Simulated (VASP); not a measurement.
Here is a VASP 6.6.1 calculation.

Contents of INCAR:

```
SYSTEM = In
ALGO     = Normal         ! electronic algorithm
EDIFF    = 1E-6           ! SCF threshold, eV
ENCUT    = 500            ! plane-wave cutoff, eV
GGA      = PS             ! functional
GGA_COMPAT= .FALSE.      
ISIF     = 2              ! what is computed and relaxed
ISMEAR   = 1              ! smearing method
LASPH    = .TRUE.         ! aspherical terms in the spheres
LCHARG   = .FALSE.        ! write CHGCAR
LREAL    = .FALSE.        ! projectors in reciprocal space
LWAVE    = .FALSE.        ! write WAVECAR
NBANDS   = 12             ! bands
NELM     = 120            ! most SCF steps
PREC     = Accurate       ! precision mode
SIGMA    = 0.1            ! smearing width, eV
```

File KPOINTS:

```
k-points
0
G
  6 6 6
  0 0 0
```

The input POSCAR:

```
In
1.0
    0.0000000000      3.3210580000      3.3210580000
    3.3210580000      0.0000000000      3.3210580000
    3.3210580000      3.3210580000      0.0000000000
In
1
Direct
    0.5000000000      0.5000000000      0.5000000000
```

Potentials or basis: VASP PAW PBE potentials, release 64 (In_d).

The run is started by

```console
$ cat potpaw_PBE.64/In_d/POTCAR > POTCAR
$ mpirun -np 1 vasp_std > vasp.out
```

Q: What does it give for the band gap on the k mesh?

A: Zero (an odd number of electrons rules out a gap without spin polarisation).

Q: Predict the pressure.

A: -3.3 GPa.

Caveat: the cell stands under tension; the PAW data sets were made with another functional, which shifts forces and pressure a little; spin-orbit coupling is left out, which moves the levels of the heavy elements.

Run time: the PBEsol single point behind this took 17 s (wall time) on one MPI rank of Intel Xeon Platinum 8259CL (Skylake/Cascade Lake). The host was shared with other jobs, which can slow a run.
